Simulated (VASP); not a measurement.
# Mn3Si: single point with PBEsol

The system is Mn3Si.

```
Mn Si
1.0
     0.00000    2.84035    2.84035
     2.84035    0.00000    2.84035
     2.84035    2.84035    0.00000
Mn Si
3 1
Direct
  0.75000 0.75000 0.75000
  0.25000 0.25000 0.25000
  0.50000 0.50000 0.50000
  0.00000 0.00000 0.00000
```

```
Program                : VASP 6.6.1
Task                   : single point
Functional             : PBEsol
Potentials or basis    : VASP PAW PBE potentials, release 64 (Mn_pv, Si)
Cutoff                 : 540 eV
k mesh                 : 6 × 6 × 6
Occupations            : gaussian, width 0.1 eV
Spin                   : collinear spin, ferromagnetic start
Starting moments       : [4.0, 4.0, 4.0, 0.0] μB
Dipole correction      : no
Second try             : not_converged
Further INCAR settings : ALGO = All; EDIFF = 1e-06; NBANDS = 34
```

```json
{"Pressure": "-12.1 GPa", "Band gap on the k mesh": "zero (filled and empty bands overlap)", "Net moment": "1.03 μB per cell", "Site moments": "Mn -0.79, +2.54 (each value once); Si +0.04 μB", "Valence electrons inside the program's atomic spheres": "Mn 11.95, 11.84 (each value once); Si 1.62"}
```

Levels at points of the mesh, in eV from the Fermi level:
Spin up:
```tsv
k point	band 20	band 21	band 22	band 23	band 24	band 25
(0.00, 0.00, 0.00)	-0.05	0.78	0.78	0.78	1.33	1.33
(0.50, 0.00, 0.00)	-0.48	-0.48	-0.20	-0.20	0.60	0.60
(0.50, 0.50, 0.00)	-0.91	-0.16	-0.16	0.21	0.81	0.90
```
Spin down:
```csv
k point,band 17,band 18,band 19,band 20,band 21,band 22,band 23,band 24,band 25,band 26
"(0.00, 0.00, 0.00)",-1.39,-1.39,0.11,0.11,0.11,0.81,0.81,1.83,1.83,4.02
"(0.50, 0.00, 0.00)",-1.92,-1.92,-1.15,-1.15,-1.12,0.96,0.96,1.52,1.68,1.68
"(0.50, 0.50, 0.00)",-1.96,-1.96,-0.75,-0.75,-0.09,0.47,0.76,0.92,1.25,1.44
```

Wall time 49 s on 4 MPI ranks on Intel(R) Xeon(R) 6975P-C (Granite Rapids), on a shared host, peak memory 0.23 GiB a rank.

Caveat: the cell stands under tension; the PAW data sets were made with another functional, which shifts forces and pressure a little.
